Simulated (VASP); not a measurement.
Wanted: the native input for a VASP 6.6.1 run.

```
Task                   : single point
Functional             : r2SCAN
Potentials or basis    : VASP PAW PBE potentials, release 64 (Ga_d, N, In_d)
Cutoff                 : 520 eV
k mesh                 : 8 × 8 × 8
Occupations            : fermi-dirac, width 0.02 eV
Spin                   : no spin polarisation
Dipole correction      : no
Further INCAR settings : ALGO = Normal; EDIFF = 1e-06; NBANDS = 36
```

Crystal: In2GaN3.

```
Ga N In
1.0
    -1.70094    1.70094    7.30263
     1.70094   -1.70094    7.30263
     1.70094    1.70094   -7.30263
Ga N In
1 3 2
Cartesian
  0.0000 0.0000 0.0000
  1.7009 0.0000 6.2748
  0.0000 1.7009 3.6513
  1.7009 0.0000 1.0278
  0.0000 0.0000 4.9591
  0.0000 0.0000 9.6462
```

The input as run:

POSCAR

```
In2GaN3
1.0
   -1.7009427086      1.7009427086      7.3026299444
    1.7009427086     -1.7009427086      7.3026299444
    1.7009427086      1.7009427086     -7.3026299444
Ga N In
1 3 2
Direct
    0.0000000000      0.0000000000      0.0000000000
    0.4296274191      0.9296274191      0.5000000000
    0.7500000000      0.2500000000      0.5000000000
    0.0703725809      0.5703725809      0.5000000000
    0.3395418763      0.3395418763      0.0000000000
    0.6604581237      0.6604581237      0.0000000000
```

INCAR.step1

```
PREC = Accurate
ENCUT = 520
ISMEAR = -1
SIGMA = 0.02
LREAL = False
LASPH = True
NELM = 80
NBANDS = 36
GGA = PE
ALGO = Normal
EDIFF = 1E-4
LWAVE = True
LCHARG = False
```

INCAR.step2

```
PREC = Accurate
ENCUT = 520
EDIFF = 1E-6
ISMEAR = -1
SIGMA = 0.02
LREAL = False
LASPH = True
NELM = 80
ALGO = Normal
ISIF = 2
LWAVE = False
LCHARG = False
METAGGA = R2SCAN
LMIXTAU = True
NBANDS = 36
ISTART = 1
```

KPOINTS

```
regular mesh
0
Gamma
  8 8 8
```

Potentials or basis: VASP PAW PBE potentials, release 64 (Ga_d, N, In_d).

The run is started by

```console
$ cat potpaw_PBE.64/Ga_d/POTCAR potpaw_PBE.64/N/POTCAR potpaw_PBE.64/In_d/POTCAR > POTCAR
$ cp INCAR.step1 INCAR
$ mpirun -np 1 vasp_std > vasp.out
$ cp INCAR.step2 INCAR
$ mpirun -np 1 vasp_std > vasp.out
```

It gave:

```yaml
Pressure: 0.6 GPa
Largest_force: 0.023 eV/Å
Band_gap_on_the_k_mesh: 0.34 eV
```

Caveat: semilocal functionals underestimate gaps, and a narrow one can read as zero; the PAW data sets were made with another functional, which shifts forces and pressure a little; spin-orbit coupling is left out, which moves the levels of the heavy elements.

It took 30 min on 1 thread of Intel(R) Xeon(R) 6975P-C (Granite Rapids), with other jobs on the host, peak memory 0.63 GiB.
